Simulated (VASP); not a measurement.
# CsRb (Cmmm) in VASP: a series of runs

CsRb is run at these levels: LDA; tasks: single point.

Everything below comes from runs of VASP 6.6.1. Logs are shortened: lines on timing, memory, paths and dates and some standing lists are left out, and cuts for length are marked.

### Step 1. The cell of the first run

The structure is orthorhombic, space group Cmmm (No. 65). The conventional cell has a = 5.893 Å, b = 8.251 Å, c = 8.390 Å, α = 90.00°, β = 90.00°, γ = 90.00°.

### Step 2. Single point, LDA (strain -0.030 along x and y, +0.000 along z)

File INCAR:

```
SYSTEM = CsRb
  PREC = Accurate
  ENCUT = 520
  EDIFF = 1E-6
  ISMEAR = 0
  SIGMA = 0.15
  LREAL = .False.
  LASPH = .True.
  NELM = 60
  ALGO = Fast
  ISIF = 2
  LWAVE = .False.
  LCHARG = .False.
  NBANDS = 16
```

File KPOINTS:

```
Automatic mesh
0
Gamma
  10 10 6
  0 0 0
```

File POSCAR:

```
CsRb
1.0
    2.9467278666     -4.1255580511      0.0000000000
    2.9467278666      4.1255580511      0.0000000000
    0.0000000000      0.0000000000      8.3899400200
Cs Rb
1 1
Direct
    0.0000000000      0.0000000000      0.0000000000
    0.5000000000      0.5000000000      0.5000000000
```

Potentials or basis: VASP PAW LDA potentials, release 64 (Cs_sv, Rb_sv).

Run with:

```sh
cat potpaw_LDA.64/Cs_sv/POTCAR potpaw_LDA.64/Rb_sv/POTCAR > POTCAR
mpirun -np 1 vasp_std > vasp.out
```

OUTCAR:

```text
SYSTEM = CsRb
   PREC = Accurate
   ENCUT = 520
   EDIFF = 1E-6
   ISMEAR = 0
   LREAL = .False.
   LASPH = .True.
   NELM = 60
   ISIF = 2

 ion  position               nearest neighbor table
   1  0.000  0.000  0.000-
   2  0.500  0.500  0.500-

  LATTYP: Found a base centered orthorhombic cell.
 ALAT       =     5.8934557332
 B/A-ratio  =     1.4000471838
 C/A-ratio  =     1.4236027892

  Lattice vectors:

 A1 = (   2.9467278666,  -4.1255580511,   0.0000000000)
 A2 = (   2.9467278666,   4.1255580511,   0.0000000000)
 A3 = (   0.0000000000,   0.0000000000,   8.3899400200)

Analysis of symmetry for initial positions (statically):
=====================================================================
 Subroutine PRICEL returns:
 Original cell was already a primitive cell.

 Routine SETGRP: Setting up the symmetry group for a
 base centered orthorhombic supercell.

 Subroutine GETGRP returns: Found  8 space group operations
 (whereof  8 operations were pure point group operations)
 out of a pool of  8 trial point group operations.

The static configuration has the point symmetry D_2h.

Analysis of symmetry for dynamics (positions and initial velocities):
=====================================================================
 Subroutine PRICEL returns:
 Original cell was already a primitive cell.

 Routine SETGRP: Setting up the symmetry group for a
 base centered orthorhombic supercell.

 Subroutine GETGRP returns: Found  8 space group operations
 (whereof  8 operations were pure point group operations)
 out of a pool of  8 trial point group operations.

The dynamic configuration has the point symmetry D_2h.

 Subroutine INISYM returns: Found  8 space group operations
 (whereof  8 operations are pure point group operations),
 and found     1 'primitive' translations

----------------------------------------------------------------------------------------

                                     Primitive cell

  volume of cell :     203.9913

  direct lattice vectors                    reciprocal lattice vectors
     2.946727867 -4.125558051  0.000000000     0.169679734 -0.121195725  0.000000000
     2.946727867  4.125558051  0.000000000     0.169679734  0.121195725  0.000000000
     0.000000000  0.000000000  8.389940020     0.000000000  0.000000000  0.119190363

  length of vectors
     5.069855457  5.069855457  8.389940020     0.208517663  0.208517663  0.119190363

  position of ions in fractional coordinates (direct lattice)
     0.000000000  0.000000000  0.000000000
     0.500000000  0.500000000  0.500000000

  ion indices of the primitive-cell ions
   primitive index   ion index
                 1           1
                 2           2

----------------------------------------------------------------------------------------

 KPOINTS: Automatic mesh

Automatic generation of k-mesh.
 Grid dimensions read from file:
 generate k-points for:   10   10    6

 Generating k-lattice:

  Cartesian coordinates                     Fractional coordinates (reciprocal lattice)
     0.016967973 -0.012119573  0.000000000     0.100000000 -0.000000000  0.000000000
     0.016967973  0.012119573  0.000000000    -0.000000000  0.100000000  0.000000000
     0.000000000  0.000000000  0.019865061     0.000000000  0.000000000  0.166666667

  Length of vectors
     0.020851766  0.020851766  0.019865061

  Shift w.r.t. Gamma in fractional coordinates (k-lattice)
     0.000000000  0.000000000  0.000000000

 Subroutine IBZKPT returns following result:
 ===========================================

 Found    124 irreducible k-points:

 Following reciprocal coordinates:
            Coordinates               Weight
  0.000000  0.000000  0.000000      1.000000
  0.100000 -0.000000  0.000000      4.000000
  0.200000 -0.000000  0.000000      4.000000
  0.300000  0.000000  0.000000      4.000000
  0.400000 -0.000000  0.000000      4.000000
  0.500000 -0.000000  0.000000      2.000000
[... 16 lines left out ...]
  0.300000  0.300000  0.000000      2.000000
  0.400000  0.300000  0.000000      4.000000
 [... further k-points ...]
   k-points           NKPTS =    124   k-points in BZ     NKDIM =    124   number of bands    NBANDS=     16
   number of dos      NEDOS =    301   number of ions     NIONS =      2
   total plane-waves  NPLWV = 102400
   dimension x,y,z NGX =    40 NGY =   40 NGZ =   64
   dimension x,y,z NGXF=    80 NGYF=   80 NGZF=  128
   ions per type =               1   1
   NGX,Y,Z   is equivalent  to a cutoff of  13.12, 13.12, 12.68 a.u.
   NGXF,Y,Z  is equivalent  to a cutoff of  26.23, 26.23, 25.36 a.u.
 SYSTEM =  CsRb
   PREC   = accura    normal or accurate (medium, high low for compatibility)
   ISTART =      0    job   : 0-new  1-cont  2-samecut
   ICHARG =      2    charge: 1-file 2-atom 10-const
   ISPIN  =      1    spin polarized calculation?
   LNONCOLLINEAR =      F non collinear calculations
   LSORBIT =      F    spin-orbit coupling
   LASPH  =      T    aspherical Exc in radial PAW
   ENCUT  =  520.0 eV  38.22 Ry    6.18 a.u.   9.43  9.43 15.60*2*pi/ulx,y,z
   NELM   =     60;   NELMIN=  2; NELMDL= -5     # of ELM steps
   EDIFF  = 0.1E-05   stopping-criterion for ELM
   LREAL  =      F    real-space projection
   EDIFFG = 0.1E-04   stopping-criterion for IOM
   NSW    =      0    number of steps for IOM
   IBRION =     -1    ionic relax: 0-MD 1-quasi-New 2-CG
   NFREE  =      0    steps in history (QN), initial steepest desc. (CG)
   ISIF   =      2    stress and relaxation
   ISYM   =      2    0-nonsym 1-usesym 2-fastsym
   POTIM  = 0.5000    time-step for ionic-motion
   TEBEG  =    0.0;   TEEND  =   0.0 temperature during run
   PSTRESS=    0.0 pullay stress
   NELECT =      18.0000    total number of electrons
   NUPDOWN=      -1.0000    fix difference up-down
   EMIN   =  10.00;   EMAX   =-10.00  energy-range for DOS
   EFERMI =   0.00;   METHOD = LEGACY
   ISMEAR =     0;   SIGMA  =   0.15  broadening in eV -4-tet -1-fermi 0-gaus
   EFERMI_NEDOS =   21; number of points for ismear=-14 and -15
   IALGO  =     68    algorithm
   IMIX   =      4    mixing-type and parameters
     AMIX     =   0.40;   BMIX     =  1.00
     AMIX_MAG =   1.60;   BMIX_MAG =  1.00
  volume/ion in A,a.u.               =     102.00       688.30
  Fermi-wavevector in a.u.,A,eV,Ry     =   0.728834  1.377296  7.227396  0.531199
  Thomas-Fermi vector in A             =   1.820405
   LORBIT       =      0    0 simple, 1 ext, 2 COOP (PROOUT), +10 PAW based schemes
   GGA     = CA    functional components
   LHFCALC =     F    Hartree Fock is set to
   AEXX    =    0.0000 exact exchange contribution
   IVDW    =     0    specifies the selected vdW correction
   LEPSILON=     F    determine dielectric tensor
   LRPA    =     F    only Hartree local field effects (RPA)
 non-spin polarized calculation
 RMM-DIIS sequential band-by-band and
 Gauss-broadening in eV      SIGMA  =   0.15
  energy-cutoff  :      520.00
  volume of cell :      203.99
 maximum number of plane-waves:      5530
 NGX is ok and might be reduce to    40

 number of electron      18.0000000 magnetization

 Free energy of the ion-electron system (eV)
  ---------------------------------------------------
  ext. energy  EPLUGINS =         0.00000000
  ---------------------------------------------------
  free energy    TOTEN  =        -2.01791549 eV

  energy without entropy =       -1.98992404  energy(sigma->0) =       -2.00391977

 E-fermi :   0.0820     XC(G=0):  -5.6292

 val. band max:        0.0723170161   @ k =   0.5000   0.1000   0.3333
 cond. band min:       0.0835360613   @ k =   0.1000   0.1000   0.1667
 fundamental gap:      0.0112190452
 Fermi energy:         0.0819965507

 k-point     1 :       0.0000    0.0000    0.0000
  band No.  band energies     occupation
      1     -28.7199      2.00000
      2     -23.7233      2.00000
      3     -12.8747      2.00000
      4     -12.8435      2.00000
      5     -12.8268      2.00000
      6     -10.5271      2.00000
[... 8 lines left out ...]
     15       3.2327      0.00000
     16       3.4837      0.00000

 k-point     2 :       0.1000   -0.0000    0.0000
  band No.  band energies     occupation
      1     -28.7198      2.00000
      2     -23.7227      2.00000
      3     -12.8741      2.00000
      4     -12.8460      2.00000
      5     -12.8293      2.00000
      6     -10.5254      2.00000
[... 8 lines left out ...]
     15       3.1825      0.00000
     16       3.4213      0.00000

 k-point     3 :       0.2000   -0.0000    0.0000
  band No.  band energies     occupation
      1     -28.7195      2.00000
      2     -23.7211      2.00000
      3     -12.8725      2.00000
      4     -12.8555      2.00000
      5     -12.8330      2.00000
      6     -10.5210      2.00000
[... 8 lines left out ...]
     15       3.2304      0.00000
     16       3.4935      0.00000

 k-point     4 :       0.3000    0.0000    0.0000
  band No.  band energies     occupation
      1     -28.7190      2.00000
      2     -23.7191      2.00000
      3     -12.8704      2.00000
      4     -12.8698      2.00000
      5     -12.8347      2.00000
      6     -10.5627      2.00000
[... 8 lines left out ...]
     15       3.4572      0.00000
     16       3.5169      0.00000
[... 324 lines left out ...]
 k-point    22 :      -0.2000    0.2000    0.0000
  band No.  band energies     occupation
      1     -28.7191      2.00000
      2     -23.7193      2.00000
      3     -12.8712      2.00000
      4     -12.8526      2.00000
      5     -12.8480      2.00000
      6     -10.5161      2.00000
[... 8 lines left out ...]
     15       2.7916      0.00000
     16       3.5578      0.00000

 k-point    23 :       0.3000    0.3000    0.0000
  band No.  band energies     occupation
      1     -28.7182      2.00000
      2     -23.7152      2.00000
      3     -12.8692      2.00000
      4     -12.8667      2.00000
      5     -12.8658      2.00000
      6     -10.5626      2.00000
[... 8 lines left out ...]
     15       2.7030      0.00000
     16       2.8423      0.00000

 k-point    24 :       0.4000    0.3000    0.0000
  band No.  band energies     occupation
      1     -28.7180      2.00000
      2     -23.7139      2.00000
      3     -12.8783      2.00000
      4     -12.8658      2.00000
      5     -12.8654      2.00000
      6     -10.5952      2.00000
[... 8 lines left out ...]
     15       2.9257      0.00000
     16       2.9898      0.00000

 [... further k-points ...]

------------------------ aborting loop because EDIFF is reached ----------------------------------------

  FORCE on cell =-STRESS in cart. coord.  units (eV):
  Direction    XX          YY          ZZ          XY          YZ          ZX
  --------------------------------------------------------------------------------------
  -------------------------------------------------------------------------------------
  Total       -0.4658828     -0.4325807     -0.5343555     -0.0000000      0.0000000      0.0000000
  in kB       -3.6591121     -3.3975522     -4.1969066     -0.0000000      0.0000000      0.0000000
  external PRESSURE =      -3.7511903 kB  Pullay stress =       0.0000000 kB

 VOLUME and BASIS-vectors are now :
 -----------------------------------------------------------------------------
  energy-cutoff  :      520.00
  volume of cell :      203.99
      direct lattice vectors                 reciprocal lattice vectors
     2.946727867 -4.125558051  0.000000000     0.169679734 -0.121195725  0.000000000
     2.946727867  4.125558051  0.000000000     0.169679734  0.121195725  0.000000000
     0.000000000  0.000000000  8.389940020     0.000000000  0.000000000  0.119190363

 POSITION                                       TOTAL-FORCE (eV/Angst)
 -----------------------------------------------------------------------------------
      0.00000      0.00000      0.00000        -0.000000      0.000000      0.000000
      2.94673      0.00000      4.19497         0.000000     -0.000000      0.000000
 -----------------------------------------------------------------------------------
    total drift:                                0.000000      0.000000     -0.000000

  FREE ENERGIE OF THE ION-ELECTRON SYSTEM (eV)
  ---------------------------------------------------
  free  energy   TOTEN  =        -2.0179154864 eV

  energy  without entropy=       -1.9899240446  energy(sigma->0) =       -2.00391977
```

It took 2.2 min on 1 thread of Intel Xeon 6975P-C (Granite Rapids), shared host; peak memory 0.52 GiB.

What came out:

```
Free energy            : -2.0179 eV
Pressure               : -0.4 GPa
Band gap on the k mesh : zero (bands 9 and 10 overlap by 1.89 eV)
```

Levels at points of the mesh, in eV from the Fermi level:
```
           k point  band 5  band 6  band 7  band 8  band 9  band 10  band 11  band 12  band 13  band 14
(0.00, 0.00, 0.00)  -12.91  -10.61  -10.55  -10.52   -1.82     0.06     0.88     1.82     2.93     2.93
(0.50, 0.00, 0.00)  -12.92  -10.70  -10.59  -10.54   -0.04     0.07     1.02     1.37     1.69     2.00
(0.50, 0.50, 0.00)  -12.95  -10.71  -10.63  -10.58    0.08     0.91     0.94     0.94     1.98     3.10
(0.00, 0.00, 0.50)  -12.91  -10.61  -10.55  -10.52   -1.15    -1.15     1.71     1.93     2.36     2.86
(0.50, 0.00, 0.50)  -12.92  -10.70  -10.59  -10.54   -0.02     0.18     0.84     0.99     1.81     2.25
(0.50, 0.50, 0.50)  -12.95  -10.71  -10.63  -10.58    0.52     0.68     0.97     1.20     2.16     2.19
```

Caveat: the cell differs from its parent crystal (strain -0.030 along x and y, +0.000 along z); spin-orbit coupling is left out, which moves the levels of the heavy elements.

### Step 3. Single point, LDA (strain -0.030 along x and y, +0.030 along z)

File INCAR:

```
PREC = Accurate ; ENCUT = 520
EDIFF = 1E-6 ; ISMEAR = 0
SIGMA = 0.15 ; LREAL = False
LASPH = True ; NELM = 60
ALGO = Fast ; ISIF = 2
LWAVE = False ; LCHARG = False
NBANDS = 16
```

File KPOINTS:

```
regular mesh
0
Gamma
  10 10 6
```

POSCAR, as its differences from that of step 2:

```diff
@@ -4,3 +4,3 @@
     2.9467278666      4.1255580511      0.0000000000
-    0.0000000000      0.0000000000      8.3899400200
+    0.0000000000      0.0000000000      8.6416382206
 Cs Rb
```

Potentials or basis: VASP PAW LDA potentials, release 64 (Cs_sv, Rb_sv).

Run with:

```sh
cat potpaw_LDA.64/Cs_sv/POTCAR potpaw_LDA.64/Rb_sv/POTCAR > POTCAR
mpirun -np 1 vasp_std > vasp.out
```

OUTCAR:

```text
PREC = Accurate
   ENCUT = 520
   EDIFF = 1E-6
   ISMEAR = 0
   LREAL = False
   LASPH = True
   NELM = 60
   ISIF = 2

 ion  position               nearest neighbor table
   1  0.000  0.000  0.000-
   2  0.500  0.500  0.500-

  LATTYP: Found a base centered orthorhombic cell.
 ALAT       =     5.8934557332
 B/A-ratio  =     1.4000471838
 C/A-ratio  =     1.4663108729

  Lattice vectors:

 A1 = (   2.9467278666,  -4.1255580511,   0.0000000000)
 A2 = (   2.9467278666,   4.1255580511,   0.0000000000)
 A3 = (   0.0000000000,   0.0000000000,   8.6416382206)

Analysis of symmetry for initial positions (statically):
=====================================================================
 Subroutine PRICEL returns:
 Original cell was already a primitive cell.

 Routine SETGRP: Setting up the symmetry group for a
 base centered orthorhombic supercell.

 Subroutine GETGRP returns: Found  8 space group operations
 (whereof  8 operations were pure point group operations)
 out of a pool of  8 trial point group operations.

The static configuration has the point symmetry D_2h.

Analysis of symmetry for dynamics (positions and initial velocities):
=====================================================================
 Subroutine PRICEL returns:
 Original cell was already a primitive cell.

 Routine SETGRP: Setting up the symmetry group for a
 base centered orthorhombic supercell.

 Subroutine GETGRP returns: Found  8 space group operations
 (whereof  8 operations were pure point group operations)
 out of a pool of  8 trial point group operations.

The dynamic configuration has the point symmetry D_2h.

 Subroutine INISYM returns: Found  8 space group operations
 (whereof  8 operations are pure point group operations),
 and found     1 'primitive' translations

----------------------------------------------------------------------------------------

[... 111 lines left out ...]
     AMIX     =   0.40;   BMIX     =  1.00
     AMIX_MAG =   1.60;   BMIX_MAG =  1.00
  volume/ion in A,a.u.               =     105.06       708.95
  Fermi-wavevector in a.u.,A,eV,Ry     =   0.721688  1.363792  7.086368  0.520833
  Thomas-Fermi vector in A             =   1.811459
   LORBIT       =      0    0 simple, 1 ext, 2 COOP (PROOUT), +10 PAW based schemes
   GGA     = CA    functional components
   LHFCALC =     F    Hartree Fock is set to
   AEXX    =    0.0000 exact exchange contribution
   IVDW    =     0    specifies the selected vdW correction
   LEPSILON=     F    determine dielectric tensor
   LRPA    =     F    only Hartree local field effects (RPA)
 non-spin polarized calculation
 RMM-DIIS sequential band-by-band and
 Gauss-broadening in eV      SIGMA  =   0.15
  energy-cutoff  :      520.00
  volume of cell :      210.11
 maximum number of plane-waves:      5696
 NGX is ok and might be reduce to    40

 number of electron      18.0000002 magnetization

 Free energy of the ion-electron system (eV)
  ---------------------------------------------------
  ext. energy  EPLUGINS =         0.00000000
  ---------------------------------------------------
  free energy    TOTEN  =        -2.00074428 eV

  energy without entropy =       -1.97281230  energy(sigma->0) =       -1.98677829

 E-fermi :   0.0175     XC(G=0):  -5.5536

 val. band max:        0.0172292053   @ k =   0.0000   0.0000   0.0000
 cond. band min:       0.0200223961   @ k =  -0.4000   0.4000   0.3333
 fundamental gap:      0.0027931908
 Fermi energy:         0.0175465125

 k-point     1 :       0.0000    0.0000    0.0000
  band No.  band energies     occupation
      1     -28.8090      2.00000
      2     -23.8100      2.00000
      3     -12.9597      2.00000
      4     -12.9305      2.00000
      5     -12.9162      2.00000
      6     -10.6103      2.00000
[... 433 lines left out ...]
      3     -12.9667      2.00000
      4     -12.9530      2.00000
      5     -12.9511      2.00000
      6     -10.6808      2.00000
[... 8 lines left out ...]
     15       2.7733      0.00000
     16       2.8420      0.00000

 [... further k-points ...]

------------------------ aborting loop because EDIFF is reached ----------------------------------------

  FORCE on cell =-STRESS in cart. coord.  units (eV):
  Direction    XX          YY          ZZ          XY          YZ          ZX
  --------------------------------------------------------------------------------------
  -------------------------------------------------------------------------------------
  Total       -0.5311834     -0.4550293     -0.6441902      0.0000000      0.0000000      0.0000000
  in kB       -4.0504779     -3.4697738     -4.9121980      0.0000000      0.0000000      0.0000000
  external PRESSURE =      -4.1441499 kB  Pullay stress =       0.0000000 kB

 VOLUME and BASIS-vectors are now :
 -----------------------------------------------------------------------------
  energy-cutoff  :      520.00
  volume of cell :      210.11
      direct lattice vectors                 reciprocal lattice vectors
     2.946727867 -4.125558051  0.000000000     0.169679734 -0.121195725  0.000000000
     2.946727867  4.125558051  0.000000000     0.169679734  0.121195725  0.000000000
     0.000000000  0.000000000  8.641638221     0.000000000  0.000000000  0.115718799

 POSITION                                       TOTAL-FORCE (eV/Angst)
 -----------------------------------------------------------------------------------
      0.00000      0.00000      0.00000         0.000000      0.000000      0.000000
      2.94673      0.00000      4.32082        -0.000000     -0.000000      0.000000
 -----------------------------------------------------------------------------------
    total drift:                                0.000000      0.000000     -0.000000

  FREE ENERGIE OF THE ION-ELECTRON SYSTEM (eV)
  ---------------------------------------------------
  free  energy   TOTEN  =        -2.0007442761 eV

  energy  without entropy=       -1.9728122981  energy(sigma->0) =       -1.98677829
```

It took 2.2 min on 1 thread of Intel Xeon 6975P-C (Granite Rapids), shared host; peak memory 0.55 GiB.

What came out:

```
Free energy            : -2.0007 eV
Pressure               : -0.4 GPa
Band gap on the k mesh : zero (bands 9 and 10 overlap by 1.90 eV)
```

Caveat: the cell differs from its parent crystal (strain -0.030 along x and y, +0.030 along z); spin-orbit coupling is left out, which moves the levels of the heavy elements.
